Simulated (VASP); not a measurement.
A run of VASP 6.6.1 is set up as follows.

Contents of INCAR:

```
SYSTEM = Pd
  ALGO = Normal
  EDIFF = 1E-6
  ENCUT = 500
  GGA = PE
  GGA_COMPAT = .False.
  ISIF = 2
  ISMEAR = 0
  IVDW = 12
  LASPH = .True.
  LCHARG = .False.
  LREAL = .False.
  LWAVE = .False.
  NBANDS = 11
  NELM = 120
  PREC = Accurate
  SIGMA = 0.1
```

KPOINTS

```
k-points
0
Gamma
  18 18 18
  0 0 0
```

Contents of POSCAR:

```
Pd
1.0
    0.0000000000      1.9447806682      1.9447806682
    1.9447806682      0.0000000000      1.9447806682
    1.9447806682      1.9447806682      0.0000000000
Pd
1
Direct
    0.0000000000      0.0000000000      0.0000000000
```

Potentials or basis: VASP PAW PBE potentials, release 64 (Pd).

Launch:

```bash
$ cat potpaw_PBE.64/Pd/POTCAR > POTCAR
$ mpirun -np 1 vasp_std > vasp.out
```

Q: Predict the dispersion energy per atom.

A: -0.670 eV.

Q: Predict the band gap on the k mesh.

A: Zero (bands 5 and 6 overlap by 1.59 eV).

Run time: the PBE+D3(BJ) single point behind this took 24 s of wall time on one MPI rank of AMD EPYC (Zen 3). The host was shared, so the time is rough.
